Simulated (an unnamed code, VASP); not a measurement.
## Two plane-wave programs on Rb3Zn

Contents of INCAR:

```
SYSTEM = Rb3Zn
  ALGO = Fast
  EDIFF = 1E-6
  ENCUT = 520
  GGA = PE
  ISIF = 2
  ISMEAR = -1
  LASPH = .TRUE.
  LCHARG = .TRUE.
  LELF = .TRUE.
  LREAL = .FALSE.
  LVHAR = .TRUE.
  LWAVE = .FALSE.
  NBANDS = 28
  NELM = 100
  PREC = Accurate
  SIGMA = 0.05
```

Contents of KPOINTS:

```
k-points
0
G
  6 6 6
  0 0 0
```

The input POSCAR:

```
Rb3Zn
1.0
   -3.0972545821      3.0972545821      6.2321524388
    3.0972545821     -3.0972545821      6.2321524388
    3.0972545821      3.0972545821     -6.2321524388
Rb Zn
3 1
Direct
    0.5000000000      0.5000000000      0.0000000000
    0.2500000000      0.7500000000      0.5000000000
    0.7500000000      0.2500000000      0.5000000000
    0.0000000000      0.0000000000      0.0000000000
```

The input input.yaml:

```yaml
crystal:
  lattice:
    - [-3.0972545821, 3.0972545821, 6.2321524388]
    - [3.0972545821, -3.0972545821, 6.2321524388]
    - [3.0972545821, 3.0972545821, -6.2321524388]
  atoms:
    - { symbol: Rb, position: [0.5, 0.5, 0.0] }
    - { symbol: Rb, position: [0.25, 0.75, 0.5] }
    - { symbol: Rb, position: [0.75, 0.25, 0.5] }
    - { symbol: Zn, position: [0.0, 0.0, 0.0] }
hamiltonian:
  xc: pbe
  pseudopotentials: { kind: paw }
kpoints:
  mp_grid: { grid: [6, 6, 6] }
scf:
  occupations: { method: fermi_dirac, width: 0.05 }
output:
  forces: true
  stress: true
  eigenvalues: true
```

Alike in both runs: task single point; functional PBE; k mesh 6 × 6 × 6; occupations fermi-dirac, width 0.05 eV; no spin polarisation.

|  | VASP | unnamed code |
| --- | --- | --- |
| version | VASP 6.6.1 | unnamed code |
| potentials or method | VASP PAW PBE potentials, release 64 (Rb_sv, Zn) | unnamed-code PAW |
| plane-wave cutoff (eV) | 520 | 420 |
| valence electrons in the cell | 39 | 39 |

```csv
,VASP,unnamed code,unnamed code less VASP
gap on the k mesh at the Fermi level (eV),none,none,-
pressure (GPa),0.2,0.2,-0.01
"traceless stress, the component that is largest in VASP (GPa)",-0.08,-0.08,0.000
```

A gap of «none» marks a metal or a gap that the smearing closes. The functional is the same, so the differences come from potentials, cutoffs and numerics.

How long it took:

- unnamed code: 12 s of wall time on 2 threads of an Intel Xeon at 2.5 GHz (Skylake/Cascade Lake), started by `dft run input.yaml --threads 2 --pin off --max-ram 5120MiB --backend cpu --events-out ev --progress --plain --runs-dir out`.

Each run was timed once on a host shared with other jobs, which can slow it. A time includes anything else that the run computed. The unnamed code was a development build. These times show the scale of the cost.
